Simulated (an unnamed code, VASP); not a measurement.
**One calculation of Al2Cu, two programs**

INCAR

```
SYSTEM = Al2Cu
  PREC = Accurate
  ENCUT = 520
  EDIFF = 1E-6
  ISMEAR = 0
  SIGMA = 0.15
  LREAL = .FALSE.
  LASPH = .TRUE.
  NELM = 80
  ALGO = Fast
  ISIF = 2
  LWAVE = .FALSE.
  LCHARG = .TRUE.
  GGA = PS
  LELF = .TRUE.
  LVHAR = .TRUE.
  NBANDS = 26
```

Contents of KPOINTS:

```
Automatic mesh
0
G
  12 12 12
  0 0 0
```

Contents of POSCAR:

```
Al2Cu
1.0
   -2.9965506923      2.9965506923      2.4139243086
    2.9965506923     -2.9965506923      2.4139243086
    2.9965506923      2.9965506923     -2.4139243086
Al Cu
4 2
Direct
    0.1507545467      0.6507545467      0.8186399160
    0.6507545467      0.8321146307      0.5000000000
    0.8492454533      0.3492454533      0.1813600840
    0.3492454533      0.1678853693      0.5000000000
    0.7500000000      0.7700230219      0.0200230219
    0.2500000000      0.2299769781     -0.0200230219
```

Input for the unnamed code:

```yaml
crystal:
  lattice:
    - [-2.9965506923, 2.9965506923, 2.4139243086]
    - [2.9965506923, -2.9965506923, 2.4139243086]
    - [2.9965506923, 2.9965506923, -2.4139243086]
  atoms:
    - { symbol: Al, position: [0.1507545467, 0.6507545467, 0.818639916] }
    - { symbol: Al, position: [0.6507545467, 0.8321146307, 0.5] }
    - { symbol: Al, position: [0.8492454533, 0.3492454533, 0.181360084] }
    - { symbol: Al, position: [0.3492454533, 0.1678853693, 0.5] }
    - { symbol: Cu, position: [0.75, 0.7700230219, 0.0200230219] }
    - { symbol: Cu, position: [0.25, 0.2299769781, -0.0200230219] }
basis:
  ecutwfc: 420
kpoints:
  mp_grid: { grid: [12, 12, 12] }
hamiltonian:
  xc: pbesol
scf:
  occupations: { method: gaussian, width: 0.15 }
output:
  forces: true
  stress: true
  eigenvalues: true
  write_density: true
  write_potential: true
  elf: true
  volumetric_format: npy
```

Change from the starting cell: mode 4 (145.8 1/cm) frozen in, largest displacement -0.120 Å.

Alike in both runs: task single point; functional PBEsol; k mesh 12 × 12 × 12; occupations gaussian, width 0.15 eV; no spin polarisation.

|  | VASP | unnamed code |
| --- | --- | --- |
| version | VASP 6.6.1 | unnamed code |
| potentials or method | VASP PAW PBE potentials, release 64 (Al, Cu) | scalar-relativistic, plane waves, PAW |
| plane-wave cutoff (eV) | 520 | 420 |
| valence electrons in the cell | 34 | 50 |

```csv
,VASP,unnamed code,unnamed code less VASP
gap on the k mesh at the Fermi level (eV),none,none,-
pressure (GPa),0.6,0.4,-0.25
"traceless stress, the component that is largest in VASP (GPa)",-1.07,-1.08,-0.003
rms of the force components (eV/Å),0.206,0.207,+0.0009
```

VASP's potentials were made for PBE, not for PBEsol. Atom by atom the forces differ by 0.002 eV/Å (rms over components). A gap of «none» marks a metal or a gap that the smearing closes. VASP's potentials hold 34 valence electrons a cell and the unnamed code's 50, so a difference there can come from the potentials and not from the codes.

Run times:

- unnamed code: 58 s of wall time on 2 threads of an Arm Neoverse V1, started by `dft run input.yaml --threads 2 --pin off --max-ram 5120MiB --backend cpu --events-out ev --progress --plain --runs-dir out`.

Each time is that of a single run on a shared host, so it is rough. A time includes anything else that the run computed. The unnamed code was a development build. These times show the scale of the cost.
